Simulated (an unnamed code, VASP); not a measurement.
NbP in VASP and in the unnamed code

```
CELL_PARAMETERS angstrom
-1.65232 1.65232 5.67412
1.65232 -1.65232 5.67412
1.65232 1.65232 -5.67412
ATOMIC_POSITIONS crystal
Nb 0.74982 0.74982 0.00000
Nb 0.49982 0.99982 0.50000
P 0.33281 0.33281 0.00000
P 0.08281 0.58281 0.50000
```

Alike in both runs: task single point; functional r2SCAN; k mesh 8 × 8 × 8; occupations fermi-dirac, width 0.02 eV; no spin polarisation.

|  | VASP | unnamed code |
| --- | --- | --- |
| version | VASP 6.6.1 | unnamed code |
| potentials or method | VASP PAW PBE potentials, release 64 (Nb_sv, P) | plane waves, PAW |
| plane-wave cutoff (eV) | 520 | 500 |
| valence electrons in the cell | 36 | 36 |

|  | VASP | unnamed code | unnamed code less VASP |
| --- | --- | --- | --- |
| pressure (GPa) | 6.0 | 6.4 | +0.45 |
| traceless stress, the component that is largest in VASP (GPa) | -0.46 | -0.50 | -0.046 |
| rms of the force components (eV/Å) | 0.010 | 0.011 | +0.0008 |

VASP's potentials were made for PBE, not for r2SCAN. Atom by atom the forces differ by 0.001 eV/Å (rms over components).

How long it took:

|  | VASP | unnamed code |
| --- | --- | --- |
| wall time | not given | 4.2 s |
| run on | 1 core | 2 threads |
| processor | Intel Xeon 6975P-C (Granite Rapids) | Intel Xeon 6975P-C (Granite Rapids) |
| launch command | `mpirun -np 1 vasp_std > vasp.out` | `dft run input.yaml --threads 2 --pin off --max-ram 3686MiB --backend cpu --events-out ev --progress --plain --runs-dir out` |

Each run was timed once on a shared host, so it is rough. A run may also have computed things that aren't shown. The unnamed code was a development build. These times show the scale of the cost.
